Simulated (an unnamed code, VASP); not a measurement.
# Two plane-wave programs on C

Contents of INCAR:

```
  PREC = Accurate
  ENCUT = 600
  EDIFF = 1E-6
  ISMEAR = 0
  SIGMA = 0.1
  LREAL = False
  LASPH = True
  NELM = 80
  ALGO = Normal
  ISIF = 3
  LWAVE = False
  LCHARG = False
  GGA = PE
  IBRION = 2
  NSW = 90
  EDIFFG = -0.04
```

Contents of KPOINTS:

```
regular mesh
0
Gamma
  10 10 6
```

POSCAR

```
C
1.0
    1.7277330500      0.0000000000      0.0000000000
    0.0000000000      1.7277330500      0.0000000000
    0.0000000000      0.0000000000      3.7356940900
C
2
Direct
    0.0000000000      0.0000000000      0.8136955500
    0.0000000000      0.0000000000      0.1863044500
```

Input for the unnamed code:

```yaml
crystal:
  lattice:
    - [1.72773305, 0.0, 0.0]
    - [0.0, 1.72773305, 0.0]
    - [0.0, 0.0, 3.73569409]
  atoms:
    - { symbol: C, position: [0.0, 0.0, 0.81369555] }
    - { symbol: C, position: [0.0, 0.0, 0.18630445] }
basis:
  ecutwfc: 420
kpoints:
  mp_grid: { grid: [10, 10, 6] }
hamiltonian:
  xc: pbe
scf:
  occupations: { method: gaussian, width: 0.1 }
  lower_state_search: "off"
output:
  forces: true
  stress: true
  eigenvalues: true
relax:
  adjacent_minimum: "off"
  f_tol: 0.04
  max_steps: 70
  cell: { stress_tol: 0.4 }
```

Alike in both runs: task relaxation of cell and atoms; functional PBE; k mesh 10 × 10 × 6; occupations gaussian, width 0.1 eV; no spin polarisation.

```csv
,VASP,unnamed code
version,VASP 6.6.1,unnamed code
potentials or method,"VASP PAW PBE potentials, release 64 (C), cutoff 600 eV","scalar-relativistic, plane waves, PAW"
valence electrons in the cell,8,8
```

|  | VASP | unnamed code | unnamed code less VASP |
| --- | --- | --- | --- |
| gap on the k mesh at the Fermi level, each at its own relaxed structure (eV) | none | none | - |
| relaxed volume (Å³/atom) | 7.02 | 8.24 | +1.217 |
| relaxed cell length with the largest relative difference (Å) | 4.387 | 5.141 | +0.7544 |

A gap of «none» marks a metal or a gap that the smearing closes. One of these differences is far larger than is usual between the two programs; its cause wasn't traced.

The k mesh is coarse, so the values compare programs but aren't converged. Noted on VASP's run: the volume moved by over 15 %.

Cost of the runs:

- unnamed code: 34 s of wall time on 1 thread of an Arm Neoverse N1, started by `dft run input.yaml --threads 1 --pin off --max-ram 2560MiB --backend cpu --events-out ev --progress --plain --runs-dir out`.

Each time is that of a single run on a shared host, so it is rough. The unnamed code's time covers its whole relaxation, of 23 steps. The unnamed code was a development build.
